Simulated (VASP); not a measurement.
# EuRu in VASP: further runs

The runs below take EuRu through single point, with LDA.

Program: VASP 6.6.1. These are calculated values, not measurements. Logs are shortened: lines on timing, memory, paths and dates and some standing lists are left out, and cuts for length are marked.

## Step 1: The cell of the first run

The cell holds a disordered packing, 4 atoms: a = 4.533 Å, b = 5.416 Å, c = 4.418 Å, α = 74.70°, β = 93.16°, γ = 84.26°.

## Step 2: Single point, LDA, collinear spin, ferromagnetic start

INCAR reads:

```
PREC = Accurate
ENCUT = 520
EDIFF = 1E-7
ISMEAR = 0
SIGMA = 0.1671
LREAL = False
LASPH = True
NELM = 150
ALGO = Normal
ISIF = 2
LWAVE = False
LCHARG = False
ISPIN = 2
MAGMOM = 7 7 2 2
LORBIT = 11
LMAXMIX = 6
GGA = CA
NBANDS = 43
```

KPOINTS reads:

```
Automatic mesh
0
Gamma
  4 4 4
  0 0.5 0
```

POSCAR reads:

```
EuRu
1.0
    4.4073780000     -0.2162990000     -1.0368260000
    1.0488020000      5.2178980000      1.0014970000
    0.7818110000      0.2191060000      4.3429470000
Eu Ru
2 2
Direct
    0.7143380000      0.8638660000      0.4649860000
    0.1808850000      0.0138990000      0.9293620000
    0.2763060000      0.4047430000      0.3450960000
    0.6366920000      0.3682580000      0.9006900000
```

Potentials or basis: VASP PAW PBE potentials, release 64 (Eu, Ru_pv).

On the command line:

```bash
$ cat potpaw_PBE.64/Eu/POTCAR potpaw_PBE.64/Ru_pv/POTCAR > POTCAR
$ mpirun -np 1 vasp_std > vasp.out
```

OUTCAR:

```text
PREC = Accurate
   ENCUT = 520
   EDIFF = 1E-7
   ISMEAR = 0
   LREAL = False
   LASPH = True
   NELM = 150
   ISIF = 2
   ISPIN = 2
   LORBIT = 11
   GGA = CA

 ion  position               nearest neighbor table
   1  0.714  0.864  0.465-   4 2.93   4 3.15   2 3.17   2 3.18   2 3.26   3 3.27   2 3.43   3 3.46

   2  0.181  0.014  0.929-   4 2.94   4 2.95   3 2.96   1 3.17   1 3.18   3 3.19   1 3.26   3 3.30
                             1 3.43
   3  0.276  0.405  0.345-   4 2.66   4 2.82   2 2.96   2 3.19   1 3.27   2 3.30   1 3.46
   4  0.637  0.368  0.901-   3 2.66   3 2.82   1 2.93   2 2.94   2 2.95   1 3.15

  LATTYP: Found a triclinic cell.
 ALAT       =     5.4156662946
 B/A-ratio  =     1.1113459381
 C/A-ratio  =     2.2892175692
 COS(alpha) =     0.0021613891
 COS(beta)  =     0.6614432854
 COS(gamma) =     0.7061403731

  Lattice vectors:

 A1 = (  -1.0488020000,  -5.2178980000,  -1.0014970000)
 A2 = (  -0.2669910000,  -4.9987920000,   3.3414500000)
 A3 = (  -7.0198020000,  -5.4398110000,  -8.6505650000)

Analysis of symmetry for initial positions (statically):
=====================================================================
 Subroutine PRICEL returns:
 Original cell was already a primitive cell.

 Routine SETGRP: Setting up the symmetry group for a
 triclinic supercell.

 Subroutine GETGRP returns: Found  1 space group operations
 (whereof  1 operations were pure point group operations)
 out of a pool of  2 trial point group operations.

The static configuration has the point symmetry C_1 .

Analysis of symmetry for dynamics (positions and initial velocities):
=====================================================================
 Subroutine PRICEL returns:
 Original cell was already a primitive cell.

 Routine SETGRP: Setting up the symmetry group for a
 triclinic supercell.

 Subroutine GETGRP returns: Found  1 space group operations
 (whereof  1 operations were pure point group operations)
 out of a pool of  2 trial point group operations.

The dynamic configuration has the point symmetry C_1 .

Analysis of structural, dynamic, and magnetic symmetry:
=====================================================================
 Subroutine PRICEL returns:
 Original cell was already a primitive cell.

 Routine SETGRP: Setting up the symmetry group for a
 triclinic supercell.

 Subroutine GETGRP returns: Found  1 space group operations
[... 135 lines left out ...]
   IVDW    =     0    specifies the selected vdW correction
   LEPSILON=     F    determine dielectric tensor
   LRPA    =     F    only Hartree local field effects (RPA)
 spin polarized calculation
 Gauss-broadening in eV      SIGMA  =   0.17
  energy-cutoff  :      520.00
  volume of cell :      103.72
 maximum number of plane-waves:      2811
 NGX is ok and might be reduce to    36

 number of electron      62.0000000 magnetization      12.8096036

 Free energy of the ion-electron system (eV)
  ---------------------------------------------------
  ext. energy  EPLUGINS =         0.00000000
  ---------------------------------------------------
  free energy    TOTEN  =       -41.18000547 eV

  energy without entropy =      -41.07742509  energy(sigma->0) =      -41.12871528

 E-fermi :   4.0835     XC(G=0): -10.9262

 val. band max:        4.0800852998   @ k =   0.0000   0.1250  -0.0000
 cond. band min:       4.0865438908   @ k =  -0.0000  -0.1250   0.2500
 fundamental gap:      0.0064585910
 Fermi energy:         4.0834794055

 spin component 1

 k-point     1 :       0.0000    0.1250   -0.0000
  band No.  band energies     occupation
      1     -37.7411      1.00000
      2     -37.5402      1.00000
      3     -37.4280      1.00000
      4     -37.4203      1.00000
      5     -37.3512      1.00000
      6     -37.2802      1.00000
[... 1093 lines left out ...]
     42       5.3624      0.00000
     43       5.7862      0.00000

 [... further k-points ...]

 spin component 2

 k-point     1 :       0.0000    0.1250   -0.0000
  band No.  band energies     occupation
      1     -38.1108      1.00000
      2     -37.8969      1.00000
      3     -37.8071      1.00000
      4     -37.7843      1.00000
      5     -37.7335      1.00000
      6     -37.7002      1.00000
[... 1093 lines left out ...]
     42       8.1491      0.00000
     43       8.1751      0.00000

 [... further k-points ...]

------------------------ aborting loop because EDIFF is reached ----------------------------------------

  FORCE on cell =-STRESS in cart. coord.  units (eV):
  Direction    XX          YY          ZZ          XY          YZ          ZX
  --------------------------------------------------------------------------------------
  -------------------------------------------------------------------------------------
  Total       -6.9175734    -11.4766946     -9.0351450      0.1904394     -0.8931294      0.0970921
  in kB     -106.8609046   -177.2890419   -139.5726075      2.9418592    -13.7968345      1.4998532
  external PRESSURE =    -141.2408513 kB  Pullay stress =       0.0000000 kB

 VOLUME and BASIS-vectors are now :
 -----------------------------------------------------------------------------
  energy-cutoff  :      520.00
  volume of cell :      103.72
      direct lattice vectors                 reciprocal lattice vectors
     4.407378000 -0.216299000 -1.036826000     0.216375806 -0.036367699 -0.037116871
     1.048802000  5.217898000  1.001497000     0.006866835  0.192367834 -0.010941306
     0.781811000  0.219106000  4.342947000     0.050073590 -0.053042965  0.223920289

 POSITION                                       TOTAL-FORCE (eV/Angst)
 -----------------------------------------------------------------------------------
      4.41791      4.45494      2.14392        -0.122355     -0.547459     -0.043113
      1.53839      0.23703      3.86254         0.170756      0.726317     -0.223093
      1.91208      2.12776      1.61760         1.296307     -0.366011     -0.547046
      3.89654      1.98116      3.62032        -1.344708      0.187153      0.813251
 -----------------------------------------------------------------------------------
    total drift:                                0.000206      0.000003     -0.000315

  FREE ENERGIE OF THE ION-ELECTRON SYSTEM (eV)
  ---------------------------------------------------
  free  energy   TOTEN  =       -41.1800054707 eV

  energy  without entropy=      -41.0774250933  energy(sigma->0) =      -41.12871528

 total charge

# of ion       s       p       d       f       tot
--------------------------------------------------
    1        2.064   5.654   0.444   6.552  14.715
    2        2.082   5.639   0.546   6.501  14.767
    3        0.336   6.078   5.971   0.000  12.385
    4        0.350   6.085   6.021   0.000  12.456
--------------------------------------------------
tot          4.833  23.456  12.983  13.053  54.324

 magnetization (x)

# of ion       s       p       d       f       tot
--------------------------------------------------
    1        0.007  -0.074   0.142   6.511   6.586
    2        0.009  -0.071   0.152   6.443   6.534
    3       -0.004   0.007  -0.574   0.000  -0.571
    4       -0.003   0.008  -0.555   0.000  -0.550
--------------------------------------------------
tot          0.009  -0.129  -0.835  12.954  11.999
```

It took 31 min on 1 thread of AMD EPYC 9R45 (Zen 5), shared host; peak memory 0.33 GiB.

Results:

```
Free energy                                           : -41.1800 eV
Pressure                                              : -14.1 GPa
Largest force                                         : 1.583 eV/Å
Net moment                                            : 12.81 μB per cell
Site moments                                          : Eu +6.59, +6.53; Ru -0.57, -0.55 μB
Valence electrons inside the program's atomic spheres : Eu 14.71, 14.77; Ru 12.38, 12.46
```

Forces in eV/Å, atoms in the order of the input:
```
Eu  -0.122 -0.547 -0.043
Eu   0.171  0.726 -0.223
Ru   1.296 -0.366 -0.547
Ru  -1.345  0.187  0.813
```

Levels at points of the mesh, in eV from the Fermi level:
Spin up:
```
           k point  band 33  band 34  band 35  band 36  band 37  band 38  band 39  band 40  band 41  band 42
(0.00, 0.12, 0.00)    -0.42    -0.39    -0.37    -0.19     0.00     0.21     0.62     0.83     1.00     1.35
```
Spin down:
```tsv
k point	band 23	band 24	band 25	band 26	band 27	band 28
(0.00, 0.12, 0.00)	-0.50	-0.18	0.43	0.88	1.01	1.73
```

Caveat: the k points lie up to 0.37 Å⁻¹ apart; the PAW data sets were made with another functional, which shifts forces and pressure a little; spin-orbit coupling is left out, which moves the levels of the heavy elements; semilocal functionals describe open f shells poorly, which spoils levels, moments and volumes. The state reached can hang on the start; a lower one may exist.

## Step 3: Single point, LDA, collinear spin, antiferromagnetic start

INCAR reads:

```
SYSTEM = EuRu
PREC     = Accurate       ! precision mode
ENCUT    = 520            ! plane-wave cutoff, eV
EDIFF    = 1E-6           ! SCF threshold, eV
ISMEAR   = 0              ! smearing method
SIGMA    = 0.1671         ! smearing width, eV
LREAL    = .FALSE.        ! projectors in reciprocal space
LASPH    = .TRUE.         ! aspherical terms in the spheres
NELM     = 150            ! most SCF steps
ALGO     = Normal         ! electronic algorithm
ISIF     = 2              ! what is computed and relaxed
LWAVE    = .FALSE.        ! write WAVECAR
LCHARG   = .FALSE.        ! write CHGCAR
ISPIN    = 2              ! spin polarisation
MAGMOM   = 7 -7 2 -2      ! initial moments
LORBIT   = 11             ! projections on sites
LMAXMIX  = 6              ! l up to which the mixer works
GGA      = CA             ! functional
NBANDS   = 43             ! bands
```

KPOINTS is that of step 2.

POSCAR is that of step 2.

Potentials or basis: VASP PAW PBE potentials, release 64 (Eu, Ru_pv).

On the command line:

```bash
$ cat potpaw_PBE.64/Eu/POTCAR potpaw_PBE.64/Ru_pv/POTCAR > POTCAR
$ mpirun -np 1 vasp_std > vasp.out
```

Wall time 10 min (1 thread of AMD EPYC 9R45 (Zen 5), shared host); peak memory 0.33 GiB.

It converged, with:

| Quantity | Value |
| --- | --- |
| Free energy | -41.0593 eV |
| Pressure | -14.2 GPa |
| Largest force | 1.618 eV/Å |
| Net moment | 0.17 μB per cell |
| Site moments | Eu +6.49, -6.45; Ru +0.10, +0.03 μB |
| Valence electrons inside the program's atomic spheres | Eu 14.71, 14.76; Ru 12.39, 12.46 |

Forces on the atoms (eV/Å):
```
Eu  -0.108 -0.560 -0.053
Eu   0.162  0.740 -0.221
Ru   1.341 -0.332 -0.531
Ru  -1.395  0.152  0.805
```

Stress tensor (GPa, compression positive):
```
-10.69   0.23   0.14
  0.23 -17.86  -1.40
  0.14  -1.40 -14.09
```

Levels at points of the mesh, in eV from the Fermi level:
Spin up:
```csv
k point,band 29,band 30,band 31,band 32,band 33,band 34
"(0.00, 0.12, 0.00)",-0.29,-0.22,0.03,0.50,0.85,0.95
```
Spin down:
```
           k point  band 28  band 29  band 30  band 31  band 32  band 33  band 34  band 35
(0.00, 0.12, 0.00)    -0.37    -0.28    -0.06     0.07     0.60     0.77     1.01     1.51
```

Caveat: the k points lie up to 0.37 Å⁻¹ apart; the PAW data sets were made with another functional, which shifts forces and pressure a little; spin-orbit coupling is left out, which moves the levels of the heavy elements; semilocal functionals describe open f shells poorly, which spoils levels, moments and volumes. The state reached can hang on the start; a lower one may exist.
